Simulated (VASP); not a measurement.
Here is a VASP 6.6.1 calculation.

The input INCAR:

```
PREC = Accurate
ENCUT = 500
EDIFF = 1E-6
ISMEAR = 0
SIGMA = 0.1
LREAL = F
LASPH = T
NELM = 120
ALGO = Normal
ISIF = 2
LWAVE = F
LCHARG = T
GGA = PE
LELF = T
LVHAR = T
NBANDS = 21
GGA_COMPAT = F
```

Contents of KPOINTS:

```
regular mesh
0
Gamma
  6 6 6
```

The input POSCAR:

```
AlB2Sb3
1.0
   -1.9594671925      1.9594671925      8.5478933235
    1.9594671925     -1.9594671925      8.5478933235
    1.9594671925      1.9594671925     -8.5478933235
Al B Sb
1 2 3
Direct
    0.0000000000      0.0000000000      0.0000000000
    0.6758766796      0.6758766796      0.0000000000
    0.3241233204      0.3241233204      0.0000000000
    0.1007217552      0.6007217552      0.5000000000
    0.3992782448      0.8992782448      0.5000000000
    0.7500000000      0.2500000000      0.5000000000
```

Potentials or basis: VASP PAW PBE potentials, release 64 (Al, B, Sb).

The run is started by

```bash
$ cat potpaw_PBE.64/Al/POTCAR potpaw_PBE.64/B/POTCAR potpaw_PBE.64/Sb/POTCAR > POTCAR
$ mpirun -np 1 vasp_std > vasp.out
```

Task: Estimate the pressure.

Result: 0.5 GPa.

Task: What does it give for the band gap on the k mesh?

Result: 0.26 eV.

Task: Estimate the largest force.

Result: 0.056 eV/Å.

Forces on the atoms (eV/Å):
```
Al   0.000  0.000  0.000
B    0.000  0.000 -0.031
B    0.000  0.000  0.031
Sb   0.000  0.000  0.056
Sb   0.000  0.000 -0.056
Sb   0.000  0.000  0.000
```

Caveat: semilocal functionals underestimate gaps, and a narrow one can read as zero; spin-orbit coupling is left out, which moves the levels of the heavy elements. A k mesh can miss the band edges.

Timing: the PBE single point behind this (6 atoms in its input) took 6.9 min (wall time) on one MPI rank of Intel Xeon (Emerald Rapids). The host was shared, so the time is rough.
